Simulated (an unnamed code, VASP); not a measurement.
**TiAl5: VASP beside the unnamed code**

```
Ti Al
1.0
     3.02632    0.00000    0.00000
    -1.51316    2.62087    0.00000
     0.00000    0.00000   12.66171
Ti Al
1 5
Direct
  0.66667 0.33333 0.33870
  0.00000 0.00000 0.00000
  0.33333 0.66667 0.16130
  0.33333 0.66667 0.51611
  0.66667 0.33333 0.67741
  0.33333 0.66667 0.83870
```

Alike in both runs: task relaxation of cell and atoms; functional PBE; k mesh 6 × 6 × 2; occupations gaussian, width 0.1 eV; no spin polarisation.

|  | VASP | unnamed code |
| --- | --- | --- |
| version | VASP 6.6.1 | unnamed code |
| potentials or method | VASP PAW PBE potentials, release 64 (Ti_sv, Al) | scalar-relativistic, plane waves, PAW |
| plane-wave cutoff (eV) | 600 | 420 |
| valence electrons in the cell | 27 | 27 |

|  | VASP | unnamed code | unnamed code less VASP |
| --- | --- | --- | --- |
| gap on the k mesh at the Fermi level, each at its own relaxed structure (eV) | none | none | - |
| relaxed volume (Å³/atom) | 16.66 | 16.60 | -0.056 |
| relaxed length of the cell vector where the two differ most in proportion (Å) | 2.868 | 2.864 | -0.0033 |

A gap of «none» marks a metal or a gap that the smearing closes.

The k mesh is coarse, so the values compare programs but aren't converged.

Time and hardware:

|  | VASP | unnamed code |
| --- | --- | --- |
| wall time | not given | 9.2 s |
| run on | 1 core | 1 thread |
| processor | Intel Xeon Platinum 8488C (Sapphire Rapids) | AMD EPYC 9R45 (Zen 5) |
| launch command | `mpirun -np 1 vasp_std > vasp.out` | `dft run input.yaml --threads 1 --pin off --max-ram 2560MiB --backend cpu --events-out ev --progress --plain --runs-dir out` |

Each run was timed once on a shared host, so it is rough. The unnamed code's time covers its whole relaxation, of 7 steps. The unnamed code was a development build.
